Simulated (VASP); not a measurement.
Here is a VASP 6.6.1 calculation.

POSCAR

```
YbH3
1.0
    0.0000000000      2.5120446072      2.5120446072
    2.5120446072      0.0000000000      2.5120446072
    2.5120446072      2.5120446072      0.0000000000
Yb H
1 3
Direct
    0.0000000000      0.0000000000      0.0000000000
    0.7500000000      0.7500000000      0.7500000000
    0.2500000000      0.2500000000      0.2500000000
    0.5000000000      0.5000000000      0.5000000000
```

File INCAR.step1:

```
SYSTEM = YbH3
PREC     = Accurate       ! precision mode
ENCUT    = 800            ! plane-wave cutoff, eV
ISMEAR   = 1              ! smearing method
SIGMA    = 0.15           ! smearing width, eV
LREAL    = .FALSE.        ! projectors in reciprocal space
LASPH    = .TRUE.         ! aspherical terms in the spheres
NELM     = 200            ! most SCF steps
NBANDS   = 22             ! bands
GGA      = PE             ! functional
ALGO     = Normal         ! electronic algorithm
EDIFF    = 1E-5           ! SCF threshold, eV
LWAVE    = .TRUE.         ! write WAVECAR
LCHARG   = .FALSE.        ! write CHGCAR
GGA_COMPAT= .FALSE.      
LMAXMIX  = 6              ! l up to which the mixer works
```

Contents of INCAR.step2:

```
SYSTEM = YbH3
PREC     = Accurate       ! precision mode
ENCUT    = 800            ! plane-wave cutoff, eV
EDIFF    = 1E-6           ! SCF threshold, eV
ISMEAR   = 1              ! smearing method
SIGMA    = 0.15           ! smearing width, eV
LREAL    = .FALSE.        ! projectors in reciprocal space
LASPH    = .TRUE.         ! aspherical terms in the spheres
NELM     = 200            ! most SCF steps
ALGO     = Normal         ! electronic algorithm
ISIF     = 2              ! what is computed and relaxed
LWAVE    = .FALSE.        ! write WAVECAR
LCHARG   = .FALSE.        ! write CHGCAR
METAGGA  = R2SCAN         ! meta-GGA
LMIXTAU  = .TRUE.       
LUSE_VDW = .TRUE.       
IVDW_NL  = 2            
BPARAM   = 11.95        
CPARAM   = 0.0093       
NBANDS   = 22             ! bands
ISTART   = 1            
GGA_COMPAT= .FALSE.      
LMAXMIX  = 6              ! l up to which the mixer works
```

Contents of KPOINTS:

```
regular mesh
0
G
  8 8 8
  0 0 0
```

Potentials or basis: VASP PAW PBE potentials, release 64 (Yb, H).

Launch:

```sh
$ cat potpaw_PBE.64/Yb/POTCAR potpaw_PBE.64/H/POTCAR > POTCAR
$ cp INCAR.step1 INCAR
$ mpirun -np 1 vasp_std > vasp.out
$ cp INCAR.step2 INCAR
$ mpirun -np 1 vasp_std > vasp.out
```

Estimate the band gap on the k mesh.

zero (an odd number of electrons rules out a gap without spin polarisation).

What does it give for the pressure?

0.5 GPa.

Caveat: the PAW data sets were made with another functional, which shifts forces and pressure a little; spin-orbit coupling is left out, which moves the levels of the heavy elements; an odd number of electrons without spin polarisation forces a metal; a magnetic or distorted state may lie lower. Spin polarisation is off, so any magnetic state and its effect on volume and gap are missing.

Cost: the VASP run behind this (4 atoms in its input) took 3.6 min (wall time) on one MPI rank of AMD EPYC 9R45 (Zen 5). The host was shared with other jobs.
